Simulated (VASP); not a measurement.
# Si3GeC4 (P1) in VASP: further runs

Runs on Si3GeC4. Level: PBEsol. Tasks: single point, relaxation of volume and atoms at fixed shape.

Everything below comes from runs of VASP 6.6.1. Logs are shortened: lines on timing, memory, paths and dates and some standing lists are left out, and cuts for length are marked.

**1. The cell of the first run**

The typed cell holds 64 atoms: a = 8.817 Å, b = 8.817 Å, c = 8.817 Å, α = 90.00°, β = 90.00°, γ = 90.00°.

**2. Single point, PBEsol**

INCAR reads:

```
ALGO     = Normal         # electronic algorithm
EDIFF    = 1E-6           # SCF threshold, eV
ENCUT    = 600            # plane-wave cutoff, eV
GGA      = PS             # functional
GGA_COMPAT= False        
ISIF     = 2              # what is computed and relaxed
ISMEAR   = -1             # smearing method
ISYM     = 0            
LASPH    = True           # aspherical terms in the spheres
LCHARG   = False          # write CHGCAR
LREAL    = Auto         
LWAVE    = False          # write WAVECAR
NBANDS   = 206            # bands
NELM     = 120            # most SCF steps
PREC     = Accurate       # precision mode
SIGMA    = 0.05           # smearing width, eV
```

KPOINTS reads:

```
Automatic mesh
0
Gamma
  1 1 1
  0.25 0.25 0.25
```

POSCAR reads:

```
Si3GeC4
1.0
    8.8172204973      0.0000000000      0.0000000000
    0.0000000000      8.8172204973      0.0000000000
    0.0000000000      0.0000000000      8.8172204973
Ge Si C
8 24 32
Direct
    0.0003910000      0.0003310000      0.9996510000
    0.4991670000      0.0026360000      0.5013890000
    0.4977070000      0.4975840000      0.5019060000
    0.2470540000      0.7500000000      0.5011050000
    0.7523640000      0.2491950000      0.5011770000
    0.7538690000      0.7513860000      0.5023900000
    0.7524220000      0.4984830000      0.2461390000
    0.4986770000      0.7511280000      0.2451940000
    0.0014590000      0.0013000000      0.4994910000
    0.0012960000      0.4992560000      0.9985620000
    0.0024160000      0.4990280000      0.5014440000
    0.4993610000      0.0011630000      0.9985160000
    0.4989670000      0.4988610000      0.9974440000
    0.2509880000      0.2511180000      0.9996900000
    0.2476460000      0.2498280000      0.4999730000
    0.2496840000      0.7490580000      0.9981690000
    0.7494230000      0.2498680000      0.9982340000
    0.7500140000      0.7496500000      0.9977000000
    0.2485320000      0.0026870000      0.2479310000
    0.2499930000      0.0003620000      0.7511510000
    0.2478390000      0.4980520000      0.2474830000
    0.2484130000      0.4980100000      0.7522590000
    0.7511140000      0.0004800000      0.2474600000
    0.7505870000      0.0007990000      0.7524760000
    0.7512000000      0.5001900000      0.7533680000
    0.0024280000      0.2496770000      0.2489450000
    0.0010200000      0.2512170000      0.7501470000
    0.0010480000      0.7496970000      0.2485020000
    0.0005290000      0.7490900000      0.7514350000
    0.4977320000      0.2490780000      0.2463810000
    0.4985420000      0.2496600000      0.7533430000
    0.4999100000      0.7497500000      0.7543110000
    0.1297990000      0.1305340000      0.1273980000
    0.1252520000      0.1250790000      0.6253720000
    0.1251220000      0.6250730000      0.1236170000
    0.1211610000      0.6202280000      0.6301970000
    0.6252580000      0.1250490000      0.1236930000
    0.6254590000      0.1262100000      0.6345960000
    0.6248220000      0.6240530000      0.1145220000
    0.6254350000      0.6252540000      0.6337870000
    0.3751670000      0.3758320000      0.1232390000
    0.3695390000      0.3693730000      0.6303760000
    0.3693030000      0.8804720000      0.1191210000
    0.3755570000      0.8746190000      0.6333900000
    0.8806000000      0.3693320000      0.1191590000
    0.8797190000      0.3803740000      0.6294920000
    0.8709110000      0.8699770000      0.1273800000
    0.8813840000      0.8812340000      0.6310240000
    0.3701280000      0.1293290000      0.3710360000
    0.3743270000      0.1256020000      0.8760380000
    0.3699400000      0.6209970000      0.3701740000
    0.3743700000      0.6238920000      0.8752680000
    0.8799710000      0.1213710000      0.3702220000
    0.8718780000      0.1295710000      0.8711550000
    0.8845400000      0.6241100000      0.3756360000
    0.8761350000      0.6256450000      0.8762600000
    0.1245420000      0.3750810000      0.3754730000
    0.1256910000      0.3742810000      0.8761640000
    0.1215130000      0.8798670000      0.3702030000
    0.1288000000      0.8709240000      0.8711420000
    0.6211160000      0.3698000000      0.3701720000
    0.6247700000      0.3750420000      0.8753780000
    0.6288240000      0.8792690000      0.3714400000
    0.6258270000      0.8759360000      0.8761370000
```

Potentials or basis: VASP PAW PBE potentials, release 64 (Ge_d, Si, C).

On the command line:

```sh
cat potpaw_PBE.64/Ge_d/POTCAR potpaw_PBE.64/Si/POTCAR potpaw_PBE.64/C/POTCAR > POTCAR
mpirun -np 1 vasp_std > vasp.out
```

OUTCAR:

```text
EDIFF = 1E-6
   ENCUT = 600
   GGA = PS
   ISIF = 2
   ISMEAR = -1
   ISYM = 0
   LASPH = True
   LREAL = Auto
   NELM = 120
   PREC = Accurate

 ion  position               nearest neighbor table
   1  0.000  0.000  1.000-  54 1.97  60 1.97  33 1.97  47 1.97
   2  0.499  0.003  0.501-  63 1.95  38 1.95  44 1.95  49 1.97
   3  0.498  0.498  0.502-  51 1.95  61 1.95  42 1.96  40 1.97
   4  0.247  0.750  0.501-  51 1.95  36 1.96  44 1.96  59 1.97
   5  0.752  0.249  0.501-  61 1.95  38 1.95  53 1.97  46 1.97
   6  0.754  0.751  0.502-  63 1.95  55 1.96  48 1.97  40 1.97
   7  0.752  0.498  0.246-  61 1.96  45 1.96  39 1.96  55 1.97
   8  0.499  0.751  0.245-  51 1.95  39 1.95  63 1.96  43 1.96
   9  0.001  0.001  0.499-  59 1.89  53 1.89  48 1.89  34 1.90  15 3.08  19 3.11  26 3.11  20 3.12
                            27 3.12  23 3.13  28 3.13  24 3.14  29 3.14
  10  0.001  0.499  0.999-  45 1.89  58 1.89  56 1.90  35 1.91  22 3.08  25 3.09  21 3.09  27 3.10
                            29 3.10  14 3.10  16 3.11  26 3.12  28 3.12  17 3.13  18 3.13
  11  0.002  0.499  0.501-  36 1.88  55 1.88  46 1.88  57 1.89  15 3.08  27 3.10  22 3.10  21 3.11
                            29 3.12  26 3.13  25 3.14  28 3.14
  12  0.499  0.001  0.999-  43 1.89  50 1.89  64 1.90  37 1.91  31 3.08  32 3.09  30 3.09  20 3.10
                            24 3.10  14 3.11  17 3.11  19 3.12  23 3.12  16 3.13  18 3.13
  13  0.499  0.499  0.997-  39 1.87  62 1.89  52 1.89  41 1.90  31 3.08  32 3.08  14 3.09  22 3.09
                            25 3.09  30 3.11  17 3.11  16 3.11  21 3.12  18 3.13
  14  0.251  0.251  1.000-  33 1.88  58 1.89  41 1.90  50 1.90  30 3.08  31 3.08  22 3.08  21 3.08
                            13 3.09  19 3.10  26 3.10  10 3.10  12 3.11  20 3.11  27 3.11
  15  0.248  0.250  0.500-  49 1.89  42 1.89  34 1.90  57 1.90  11 3.08   9 3.08  26 3.09  27 3.10
                            19 3.11  22 3.12  20 3.12  21 3.12  30 3.14  31 3.14
[... 64 lines left out ...]
  63  0.629  0.879  0.371-  23 1.87   2 1.95   6 1.95   8 1.96
  64  0.626  0.876  0.876-  18 1.89  24 1.90  32 1.90  12 1.90

IMPORTANT INFORMATION: All symmetrisations will be switched off!
NOSYMM: (Re-)initialisation of all symmetry stuff for point group C_1.

----------------------------------------------------------------------------------------

                                     Primitive cell

  volume of cell :     685.4805

  direct lattice vectors                    reciprocal lattice vectors
     8.817220497  0.000000000  0.000000000     0.113414426  0.000000000  0.000000000
     0.000000000  8.817220497  0.000000000     0.000000000  0.113414426  0.000000000
     0.000000000  0.000000000  8.817220497     0.000000000  0.000000000  0.113414426

  length of vectors
     8.817220497  8.817220497  8.817220497     0.113414426  0.113414426  0.113414426

  position of ions in fractional coordinates (direct lattice)
     0.000391000  0.000331000  0.999651000
     0.499167000  0.002636000  0.501389000
     0.497707000  0.497584000  0.501906000
     0.247054000  0.750000000  0.501105000
     0.752364000  0.249195000  0.501177000
     0.753869000  0.751386000  0.502390000
[... 56 lines left out ...]
     0.628824000  0.879269000  0.371440000
     0.625827000  0.875936000  0.876137000

  ion indices of the primitive-cell ions
   primitive index   ion index
                 1           1
                 2           2
                 3           3
                 4           4
                 5           5
                 6           6
[... 56 lines left out ...]
                63          63
                64          64

----------------------------------------------------------------------------------------

 KPOINTS: Automatic mesh

Automatic generation of k-mesh.
 Grid dimensions read from file:
 generate k-points for:    1    1    1

 Generating k-lattice:

  Cartesian coordinates                     Fractional coordinates (reciprocal lattice)
[... 43 lines left out ...]
   TEBEG  =    0.0;   TEEND  =   0.0 temperature during run
   PSTRESS=    0.0 pullay stress
   NELECT =     336.0000    total number of electrons
   NUPDOWN=      -1.0000    fix difference up-down
   EMIN   =  10.00;   EMAX   =-10.00  energy-range for DOS
   EFERMI =   0.00;   METHOD = LEGACY
   ISMEAR =    -1;   SIGMA  =   0.05  broadening in eV -4-tet -1-fermi 0-gaus
   EFERMI_NEDOS =   21; number of points for ismear=-14 and -15
   IALGO  =     38    algorithm
   IMIX   =      4    mixing-type and parameters
     AMIX     =   0.40;   BMIX     =  1.00
     AMIX_MAG =   1.60;   BMIX_MAG =  1.00
  volume/ion in A,a.u.               =      10.71        72.28
  Fermi-wavevector in a.u.,A,eV,Ry     =   1.290792  2.439243 22.669261  1.666144
  Thomas-Fermi vector in A             =   2.422602
   LORBIT       =      0    0 simple, 1 ext, 2 COOP (PROOUT), +10 PAW based schemes
   GGA     = PS    functional components
   LHFCALC =     F    Hartree Fock is set to
   AEXX    =    0.0000 exact exchange contribution
   IVDW    =     0    specifies the selected vdW correction
   LEPSILON=     F    determine dielectric tensor
   LRPA    =     F    only Hartree local field effects (RPA)
 non-spin polarized calculation
  energy-cutoff  :      600.00
  volume of cell :      685.48
 maximum number of plane-waves:     22877
 NGX is ok and might be reduce to    70
   NGX = 35   NGY = 35   NGZ = 35

 number of electron     335.9999992 magnetization

 Free energy of the ion-electron system (eV)
  ---------------------------------------------------
  ext. energy  EPLUGINS =         0.00000000
  ---------------------------------------------------
  free energy    TOTEN  =      -492.33538976 eV

  energy without entropy =     -492.33538976  energy(sigma->0) =     -492.33538976

 E-fermi :   8.7446     XC(G=0): -11.6292

 val. band max:        7.5757995181   @ k =  -0.2500   0.2500   0.2500
 cond. band min:       9.9405215027   @ k =   0.2500   0.2500   0.2500
 fundamental gap:      2.3647219846
 Fermi energy:         8.7445902243

 k-point     1 :       0.2500    0.2500    0.2500
  band No.  band energies     occupation
      1     -16.0470      2.00000
      2     -16.0432      2.00000
      3     -16.0420      2.00000
      4     -16.0208      2.00000
      5     -16.0139      2.00000
      6     -16.0060      2.00000
[... 721 lines left out ...]
    179      11.9536      0.00000
    180      11.9730      0.00000
 [bands above 180 left out]

------------------------ aborting loop because EDIFF is reached ----------------------------------------

  FORCE on cell =-STRESS in cart. coord.  units (eV):
  Direction    XX          YY          ZZ          XY          YZ          ZX
  --------------------------------------------------------------------------------------
  -------------------------------------------------------------------------------------
  Total        0.3827269      0.4215657      0.0497492     -0.2823076     -0.3195569     -0.2542851
  in kB        0.8945496      0.9853278      0.1162791     -0.6598391     -0.7469020     -0.5943421
  external PRESSURE =       0.6653855 kB  Pullay stress =       0.0000000 kB

 VOLUME and BASIS-vectors are now :
 -----------------------------------------------------------------------------
  energy-cutoff  :      600.00
  volume of cell :      685.48
      direct lattice vectors                 reciprocal lattice vectors
     8.817220497  0.000000000  0.000000000     0.113414426  0.000000000  0.000000000
     0.000000000  8.817220497  0.000000000     0.000000000  0.113414426  0.000000000
     0.000000000  0.000000000  8.817220497     0.000000000  0.000000000  0.113414426

 POSITION                                       TOTAL-FORCE (eV/Angst)
 -----------------------------------------------------------------------------------
      0.00345      0.00292      8.81414         0.015195      0.009667      0.014587
      4.40127      0.02324      4.42086         0.021186     -0.011833      0.034422
      4.38839      4.38731      4.42542         0.006091      0.003915     -0.005984
      2.17833      6.61292      4.41835         0.018048     -0.012277      0.004806
      6.63376      2.19721      4.41899         0.009015      0.039660     -0.002554
      6.64703      6.62514      4.42968         0.014211      0.040211      0.033462
[... 56 lines left out ...]
      5.54448      7.75271      3.27507        -0.023490     -0.014793     -0.016630
      5.51805      7.72332      7.72509        -0.041506     -0.043119     -0.050887
 -----------------------------------------------------------------------------------
    total drift:                               -0.004106     -0.018587     -0.008980

  FREE ENERGIE OF THE ION-ELECTRON SYSTEM (eV)
  ---------------------------------------------------
  free  energy   TOTEN  =      -492.3353897595 eV

  energy  without entropy=     -492.3353897590  energy(sigma->0) =     -492.33538976
```

It took 23 min on 1 thread of Intel Xeon Platinum 8488C (Sapphire Rapids), shared host; peak memory 0.94 GiB.

What came out:

* Free energy: -492.3354 eV
* Pressure: 0.1 GPa
* Largest force: 0.145 eV/Å
* Band gap on the k mesh: 2.36 eV

Forces on the atoms (eV/Å):
```
Ge   0.015  0.010  0.015
Ge   0.021 -0.012  0.034
Ge   0.006  0.004 -0.006
Ge   0.018 -0.012  0.005
Ge   0.009  0.040 -0.003
Ge   0.014  0.040  0.033
Ge  -0.001 -0.002  0.023
Ge   0.006 -0.019  0.004
Si   0.038  0.043  0.030
Si   0.031  0.031  0.041
Si   0.015  0.030  0.041
Si   0.036  0.035  0.041
Si   0.018  0.022 -0.004
Si   0.034  0.035  0.034
Si   0.030  0.007  0.035
Si   0.010  0.045  0.015
Si   0.044  0.009  0.014
Si   0.010  0.009  0.050
Si   0.034  0.024  0.033
Si   0.028  0.047  0.036
Si   0.011  0.008  0.015
Si   0.042  0.041  0.017
Si   0.049  0.017  0.032
Si   0.022  0.054  0.016
Si   0.046  0.049  0.030
Si   0.017  0.050  0.049
Si   0.038  0.018  0.052
Si   0.016  0.059  0.026
Si   0.056  0.017  0.013
Si   0.006  0.000  0.023
Si   0.036  0.047  0.022
Si   0.055  0.051  0.022
C   -0.076 -0.084 -0.089
C   -0.031 -0.028 -0.048
C   -0.030 -0.051 -0.033
C   -0.012  0.004  0.002
C   -0.053 -0.031 -0.037
C   -0.046 -0.063 -0.042
C    0.029  0.042  0.016
C   -0.049 -0.049 -0.044
C   -0.041 -0.036 -0.033
C   -0.006 -0.007  0.001
C   -0.009 -0.002  0.000
C   -0.043 -0.043 -0.057
C    0.000 -0.003 -0.001
C   -0.074 -0.071 -0.087
C   -0.006 -0.006  0.008
C   -0.089 -0.086 -0.076
C   -0.004  0.001 -0.015
C   -0.048 -0.041 -0.036
C    0.050  0.059  0.055
C   -0.033 -0.054 -0.026
C   -0.004 -0.018 -0.016
C   -0.005  0.005  0.001
C   -0.042 -0.061 -0.045
C   -0.046 -0.040 -0.048
C   -0.036 -0.031 -0.052
C   -0.040 -0.046 -0.034
C   -0.016 -0.005 -0.018
C    0.007 -0.012  0.001
C    0.062  0.051  0.058
C   -0.054 -0.030 -0.029
C   -0.023 -0.015 -0.017
C   -0.042 -0.043 -0.051
```

Caveat: the PAW data sets were made with another functional, which shifts forces and pressure a little; a shifted mesh leaves out Γ, where band edges can lie. A k mesh can miss the band edges.

[end of part 1 of 2]
